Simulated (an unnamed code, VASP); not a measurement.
## BaTiO3: VASP beside the unnamed code

```
Ba Ti O
1.0
     2.69425    1.55553    2.66084
    -2.69425    1.55553    2.66084
     0.00000   -3.11106    2.66084
Ba Ti O
1 1 3
Direct
  0.00495 0.00495 0.00495
  0.51919 0.51919 0.51919
  0.48839 0.48839 0.97777
  0.48839 0.97777 0.48839
  0.97777 0.48839 0.48839
```

Alike in both runs: task single point; functional PBE; k mesh 6 × 6 × 6; occupations gaussian, width 0.05 eV; no spin polarisation.

|  | VASP | unnamed code |
| --- | --- | --- |
| version | VASP 6.6.1 | unnamed code |
| potentials or method | VASP PAW PBE potentials, release 64 (Ba_sv, Ti_sv, O_h) | scalar-relativistic, plane waves, PAW |
| plane-wave cutoff (eV) | 1340 | 420 |
| valence electrons in the cell | 40 | 40 |

|  | VASP | unnamed code | unnamed code less VASP |
| --- | --- | --- | --- |
| gap on the k mesh at the Fermi level (eV) | 2.23 | 2.25 | +0.025 |
| least direct gap on the mesh (eV) | 2.51 | 2.51 | +0.004 |
| pressure (GPa) | 5.5 | 3.9 | -1.59 |
| traceless stress, the component that is largest in VASP (GPa) | -24.08 | -23.14 | +0.941 |
| rms of the force components (eV/Å) | 0.346 | 0.355 | +0.0091 |

Atom by atom the forces differ by 0.023 eV/Å (rms over components). With one functional, cell and mesh, what is left measures potentials, basis and numerics.

Spin-orbit coupling is off throughout.

Cost of the runs:

|  | VASP | unnamed code |
| --- | --- | --- |
| wall time | not given | 4.9 s |
| run on | 1 core | 1 thread |
| processor | AMD EPYC 9R45 (Zen 5) | Arm Neoverse V2 |
| launch command | `mpirun -np 1 vasp_std > vasp.out` | `dft run input.yaml --threads 1 --pin off --max-ram 2560MiB --backend cpu --events-out ev --progress --plain --runs-dir out` |

Each run was timed once on a shared host, so it is rough. A time includes anything else that the run computed. The unnamed code was a development build. These times show the scale of the cost.
